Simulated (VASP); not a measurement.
# Ta2N (P-3m1) in VASP: a series of runs, part 2 of 2

VASP 6.6.1. The steps go on from the part before.

**4. Relaxation of cell and atoms, PBEsol+U**

Input file INCAR:

```
PREC = Accurate
ENCUT = 600
EDIFF = 1E-6
ISMEAR = -1
SIGMA = 0.05
LREAL = F
LASPH = T
NELM = 150
ALGO = Normal
ISIF = 3
LWAVE = F
LCHARG = F
LMAXMIX = 4
LDAU = T
LDAUTYPE = 2
LDAUL = 2 -1
LDAUU = 8 0
LDAUJ = 0 0
LDAUPRINT = 1
GGA = PS
IBRION = 2
NSW = 60
EDIFFG = -0.01
```

Input file KPOINTS:

```
Automatic mesh
0
Gamma
  10 10 6
```

Input file POSCAR:

```
Ta2N
1.0
    3.1128615060      0.0000000000      0.0000000000
   -1.5564307530      2.6958171426      0.0000000000
    0.0000000000      0.0000000000      4.8698410000
Ta N
2 1
Direct
    0.3333333333      0.6666666667      0.2547110000
    0.6666666667      0.3333333333      0.7452890000
    0.0000000000      0.0000000000      0.0000000000
```

Potentials or basis: VASP PAW PBE potentials, release 64 (Ta_pv, N).

The run is started by

```
$ cat potpaw_PBE.64/Ta_pv/POTCAR potpaw_PBE.64/N/POTCAR > POTCAR
$ mpirun -np 1 vasp_std > vasp.out
```

OUTCAR:

```text
PREC = Accurate
   ENCUT = 600
   EDIFF = 1E-6
   ISMEAR = -1
   LREAL = F
   LASPH = T
   NELM = 150
   ISIF = 3
   GGA = PS
   IBRION = 2
   NSW = 60
   EDIFFG = -0.01

 ion  position               nearest neighbor table
   1  0.333  0.667  0.255-   3 2.18   3 2.18   3 2.18   2 2.99   2 2.99   2 2.99   2 3.06   2 3.06
                             2 3.06
   2  0.667  0.333  0.745-   3 2.18   3 2.18   3 2.18   1 2.99   1 2.99   1 2.99   1 3.06   1 3.06
                             1 3.06
   3  0.000  0.000  0.000-   1 2.18   2 2.18   1 2.18   2 2.18   2 2.18   1 2.18

  LATTYP: Found a hexagonal cell.
 ALAT       =     3.1128615060
 C/A-ratio  =     1.5644258476

  Lattice vectors:

 A1 = (   3.1128615060,   0.0000000000,   0.0000000000)
 A2 = (  -1.5564307530,   2.6958171426,   0.0000000000)
 A3 = (   0.0000000000,   0.0000000000,   4.8698410000)

Analysis of symmetry for initial positions (statically):
=====================================================================
 Subroutine PRICEL returns:
 Original cell was already a primitive cell.

 Routine SETGRP: Setting up the symmetry group for a
 hexagonal supercell.

 Subroutine GETGRP returns: Found 12 space group operations
 (whereof 12 operations were pure point group operations)
 out of a pool of 24 trial point group operations.

[... 417 lines left out ...]
  o =  0.2449  v =  0.0000  0.0000  1.0000 -0.0000 -0.0000  0.0000  0.0000  0.0000  0.0000  0.0000      0.0000  0.0000  0.0000  0.0000  0.0000  0.0000  0.0000  0.0000  0.0000  0.0000
  o =  0.2449  v =  0.0000  0.0000  0.0000  0.0000  0.0000  0.0000  0.0000  1.0000 -0.0000 -0.0000      0.0000  0.0000  0.0000  0.0000  0.0000  0.0000  0.0000  0.0000  0.0000  0.0000

--------------------------------------- Ionic step       10  -------------------------------------------

 number of electron      27.0000001 magnetization

 Free energy of the ion-electron system (eV)
  ---------------------------------------------------
  ext. energy  EPLUGINS =         0.00000000
  ---------------------------------------------------
  free energy    TOTEN  =       -22.68175892 eV

  energy without entropy =      -22.66838183  energy(sigma->0) =      -22.67507038

 E-fermi :   8.1592     XC(G=0): -12.7791

 val. band max:        8.1451606359   @ k =   0.2000   0.1000   0.3333
 cond. band min:       8.1641210421   @ k =   0.2000   0.1000   0.1667
 fundamental gap:      0.0189604062
 Fermi energy:         8.1591725260

 k-point     1 :       0.0000    0.0000    0.0000
  band No.  band energies     occupation
      1     -29.4717      2.00000
      2     -28.8863      2.00000
      3     -28.8863      2.00000
      4     -28.8062      2.00000
      5     -28.8062      2.00000
      6     -28.7960      2.00000
[... 457 lines left out ...]
      4     -29.0386      2.00000
      5     -28.9319      2.00000
      6     -28.9051      2.00000
[... 9 lines left out ...]
     16      11.8982      0.00000
     17      12.0680      0.00000

 [... further k-points ...]

------------------------ aborting loop because EDIFF is reached ----------------------------------------

  FORCE on cell =-STRESS in cart. coord.  units (eV):
  Direction    XX          YY          ZZ          XY          YZ          ZX
  --------------------------------------------------------------------------------------
  -------------------------------------------------------------------------------------
  Total        0.0010773      0.0010773      0.0004095      0.0000000     -0.0000000      0.0000000
  in kB        0.0402506      0.0402506      0.0152979      0.0000000     -0.0000000      0.0000000
  external PRESSURE =       0.0319330 kB  Pullay stress =       0.0000000 kB
[... 18 lines left out ...]
  FREE ENERGIE OF THE ION-ELECTRON SYSTEM (eV)
  ---------------------------------------------------
  free  energy   TOTEN  =       -22.6817589181 eV

  energy  without entropy=      -22.6683818340  energy(sigma->0) =      -22.67507038

 reached required accuracy - stopping structural energy minimisation
```

OSZICAR:

```text
N       E                     dE             d eps       ncg     rms          rms(c)
DAV:   1     0.232069745924E+03    0.23207E+03   -0.16753E+04  2448   0.181E+03
DAV:   2    -0.176723996839E+02   -0.24974E+03   -0.24736E+03  2824   0.463E+02
DAV:   3    -0.269146737403E+02   -0.92423E+01   -0.90076E+01  3393   0.785E+01
[... 101 lines left out ...]
DAV:   3    -0.226817289419E+02    0.69859E-03   -0.25649E-03  2953   0.498E-01    0.460E-02
DAV:   4    -0.226817459613E+02   -0.17019E-04   -0.53835E-05  3446   0.696E-02    0.267E-02
DAV:   5    -0.226817574560E+02   -0.11495E-04   -0.22270E-05  2967   0.317E-02    0.830E-03
DAV:   6    -0.226817586708E+02   -0.12148E-05   -0.36495E-06  2608   0.119E-02    0.306E-03
DAV:   7    -0.226817589181E+02   -0.24734E-06   -0.38978E-07  1355   0.503E-03
  10 F= -.22681759E+02 E0= -.22675070E+02  d E =-.170755E-03
```

CONTCAR:

```text
Ta2N
   1.00000000000000
     3.1047721192429463    0.0000000000000000    0.0000000000000000
    -1.5523860596214731    2.6888115281679190    0.0000000000000000
     0.0000000000000000    0.0000000000000000    5.1368924774759375
  Ta              N
     2     1
Direct
     0.3333333332999970    0.6666666667000030    0.2598766177080295
     0.6666666667000030    0.3333333332999970    0.7401233822919706
     0.0000000000000000    0.0000000000000000    0.0000000000000000

  0.00000000E+00  0.00000000E+00  0.00000000E+00
  0.00000000E+00  0.00000000E+00  0.00000000E+00
  0.00000000E+00  0.00000000E+00  0.00000000E+00
```

It took 3.2 min on 1 thread of Intel Xeon 6975P-C (Granite Rapids), shared host; peak memory 0.24 GiB.

What came out:

```
Free energy                           : -22.6818 eV
Relaxed volume                        : 14.29 Å³/atom
Relaxed cell                          : a = 3.105 Å, b = 3.105 Å, c = 5.137 Å, α = 90.00°, β = 90.00°, γ = 120.00°
Space group after relaxing (to 0.1 Å) : P-3m1 (No. 164)
Energy gained by relaxing             : 48.3 meV/atom
Ionic steps                           : 10
Pressure after relaxing               : 0.0 GPa
Band gap on the k mesh                : zero (an odd number of electrons rules out a gap without spin polarisation)
```

The path:
```tsv
step	energy change (eV)	largest force (eV/Å)	pressure (GPa)	volume (Å³)
1	0.0000	0.7925	15.24	40.87
2	0.4575	0.7941	-26.90	49.01
3	-0.1175	0.0925	-1.72	43.22
4	-0.1178	0.1192	-0.99	43.10
5	-0.1386	0.0573	-0.27	42.94
6	-0.1445	0.0318	0.40	42.82
7	-0.1447	0.0158	0.66	42.78
8	-0.1447	0.0219	0.57	42.79
9	-0.1439	0.0472	-1.32	43.10
10	-0.1449	0.0015	0.00	42.88
```

Final structure:
```
Ta N
1.0
     3.10477    0.00000    0.00000
    -1.55239    2.68881    0.00000
     0.00000    0.00000    5.13689
Ta N
2 1
Direct
  0.33333 0.66667 0.25988
  0.66667 0.33333 0.74012
  0.00000 0.00000 0.00000
```

Levels at points of the mesh, in eV from the Fermi level:
```csv
k point,band 10,band 11,band 12,band 13,band 14,band 15,band 16,band 17
"(0.00, 0.00, 0.00)",-5.63,-5.63,-1.15,-0.41,-0.06,-0.06,1.07,1.07
"(0.50, 0.00, 0.00)",-6.07,-4.49,-3.06,-2.05,0.93,2.13,3.47,3.86
"(0.00, 0.00, 0.50)",-5.74,-3.80,-3.61,-0.65,-0.65,1.10,1.10,2.42
"(0.50, 0.00, 0.50)",-5.92,-3.77,-2.79,-2.42,-1.01,1.00,3.75,3.96
```

Eigenvalues of the final occupation matrices:
```tsv
site	spin	trace	eigenvalues
site 1 d	1	1.00	0.17 0.17 0.21 0.21 0.24
site 1 d	2	1.00	0.17 0.17 0.21 0.21 0.24
site 2 d	1	1.00	0.17 0.17 0.21 0.21 0.24
site 2 d	2	1.00	0.17 0.17 0.21 0.21 0.24
```

Caveat: the PAW data sets were made with another functional, which shifts forces and pressure a little; spin-orbit coupling is left out, which moves the levels of the heavy elements; U without spin polarisation on a metal has little footing.

**5. Single point, r2SCAN+U**

POSCAR is that of step 4.

Input file INCAR.step1:

```
SYSTEM = Ta2N
ALGO = Normal
EDIFF = 1E-5
ENCUT = 770
GGA = PE
GGA_COMPAT = .FALSE.
ISMEAR = -1
LASPH = .TRUE.
LCHARG = .FALSE.
LDAU = .TRUE.
LDAUJ = 0 0
LDAUL = 2 -1
LDAUTYPE = 2
LDAUU = 3 0
LMAXMIX = 4
LREAL = .FALSE.
LWAVE = .TRUE.
NBANDS = 22
NELM = 200
PREC = Accurate
SIGMA = 0.05
```

Input file INCAR.step2:

```
SYSTEM = Ta2N
ALGO = Normal
EDIFF = 1E-6
ENCUT = 770
GGA_COMPAT = .FALSE.
ISIF = 2
ISMEAR = -1
ISTART = 1
LASPH = .TRUE.
LCHARG = .FALSE.
LDAU = .TRUE.
LDAUJ = 0 0
LDAUL = 2 -1
LDAUPRINT = 1
LDAUTYPE = 2
LDAUU = 3 0
LMAXMIX = 4
LMIXTAU = .TRUE.
LREAL = .FALSE.
LWAVE = .FALSE.
METAGGA = R2SCAN
NBANDS = 22
NELM = 200
PREC = Accurate
SIGMA = 0.05
```

Input file KPOINTS:

```
k-points
0
G
  10 10 6
  0 0 0
```

Potentials or basis: VASP PAW PBE potentials, release 64 (Ta_sv_GW, N).

The run is started by

```
$ cat potpaw_PBE.64/Ta_sv_GW/POTCAR potpaw_PBE.64/N/POTCAR > POTCAR
$ cp INCAR.step1 INCAR
$ mpirun -np 1 vasp_std > vasp.out
$ cp INCAR.step2 INCAR
$ mpirun -np 1 vasp_std > vasp.out
```

It took 3.8 min on 1 thread of Intel Xeon 6975P-C (Granite Rapids), shared host; peak memory 0.27 GiB.

Results (log left out):

```yaml
Free_energy: -108.8593 eV
Pressure: 3.2 GPa
Largest_force: 0.486 eV/Å
Band_gap_on_the_k_mesh: zero (an odd number of electrons rules out a gap without spin polarisation)
```

Forces in eV/Å, atoms in the order of the input:
```
Ta   0.000  0.000  0.486
Ta   0.000  0.000 -0.486
N    0.000  0.000  0.000
```

Stress tensor (GPa, compression positive):
```
1.25 0.00 0.00
0.00 1.25 0.00
0.00 0.00 7.01
```

Levels at points of the mesh, in eV from the Fermi level:
```tsv
k point	band 13	band 14	band 15	band 16	band 17	band 18
(0.00, 0.00, 0.00)	-5.90	-0.66	-0.15	-0.15	-0.01	0.43
(0.50, 0.00, 0.00)	-4.80	-3.18	-1.92	1.83	1.90	3.84
(0.00, 0.00, 0.50)	-3.33	-3.18	-1.05	-1.05	1.66	1.68
(0.50, 0.00, 0.50)	-3.59	-2.77	-2.51	-0.50	0.77	3.56
```

Eigenvalues of the final occupation matrices:
```
    site  spin  trace               eigenvalues
site 1 d     1   1.09  0.21 0.21 0.22 0.22 0.24
site 1 d     2   1.09  0.21 0.21 0.22 0.22 0.24
site 2 d     1   1.09  0.21 0.21 0.22 0.22 0.24
site 2 d     2   1.09  0.21 0.21 0.22 0.22 0.24
```

Caveat: the stress differs along the axes, from 1 to 7 GPa; the PAW data sets were made with another functional, which shifts forces and pressure a little; spin-orbit coupling is left out, which moves the levels of the heavy elements; U without spin polarisation on a metal has little footing.

**6. Summary**

| task | level | potentials or basis | U | cell | cutoff (eV) | gap on the mesh (eV) | pressure (GPa) | largest force (eV/Å) |
| --- | --- | --- | --- | --- | --- | --- | --- | --- |
| relaxation of cell and atoms | PBEsol | VASP PAW PBE potentials, release 64 (Ta_pv, N) | - | relaxed to 30 GPa | 600 | none | 30.0 | - |
| single point | r2SCAN+D3(BJ) | VASP PAW PBE potentials, release 64 (Ta_sv_GW, N) | - | as given | 770 | none | -8.3 | 0.15 |
| relaxation of cell and atoms | PBEsol+U | VASP PAW PBE potentials, release 64 (Ta_pv, N) | Ta d U = 8.0 eV | relaxed | 600 | none | 0.0 | - |
| single point | r2SCAN+U | VASP PAW PBE potentials, release 64 (Ta_sv_GW, N) | Ta d U = 3.0 eV | as given | 770 | none | 3.2 | 0.49 |

Alike in all rows: no spin polarisation; k mesh 10 × 10 × 6; smearing fermi-dirac 0.05 eV.

Caveats: the PAW data sets were made with another functional, which shifts forces and pressure a little; spin-orbit coupling is left out, which moves the levels of the heavy elements; U without spin polarisation on a metal has little footing (at least some runs); the cell is relaxed towards a set pressure, so the run minimises the enthalpy, not the energy (at least some runs); three body term missing (at least some runs); the cell stands under tension (at least some runs); the stress differs along the axes, from 1 to 7 GPa (at least some runs).

Total energies depend on the potentials used, so only differences within one code and one set of settings carry meaning.

The gap in the log of VASP goes by the Fermi energy; the results here count the filled bands.